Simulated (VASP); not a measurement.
The system is Be.

```
Be
1.0
     2.26460    0.00000    0.00000
    -1.13230    1.96120    0.00000
     0.00000    0.00000    3.56126
Be
2
Cartesian
  0.0000 1.3075 0.8903
  1.1323 0.6537 2.6709
```

Base run:

```yaml
Program: VASP 6.6.1
Functional: r2SCAN
Potentials_or_basis: VASP PAW PBE potentials, release 64 (Be)
Cutoff: 520 eV
k_mesh: 16 × 16 × 9
Occupations: fermi-dirac, width 0.6 eV
Spin: no spin polarisation
```

Its results: band gap on the k mesh zero (bands 2 and 3 overlap by 1.70 eV); pressure 1.8 GPa.

**Question.** The run is repeated on the same cell with these changes: occupations from fermi-dirac, width 0.6 eV to gaussian, width 0.6 eV. What comes out?

**Answer.** Band gap on the k mesh zero (bands 2 and 3 overlap by 1.70 eV); pressure 0.2 GPa.

Caveats: so wide a smearing shifts energies and pressures; the PAW data sets were made with another functional, which shifts forces and pressure a little.

Time and hardware: of two timed runs behind this (r2SCAN single point; inputs of 2 atoms), the shorter took 25 s of wall time and the longer 46 s, on one MPI rank of Intel Xeon 8481C. Launch command: `mpirun -np 1 vasp_std > vasp.out`. The hosts were shared with other jobs, which can slow a run.
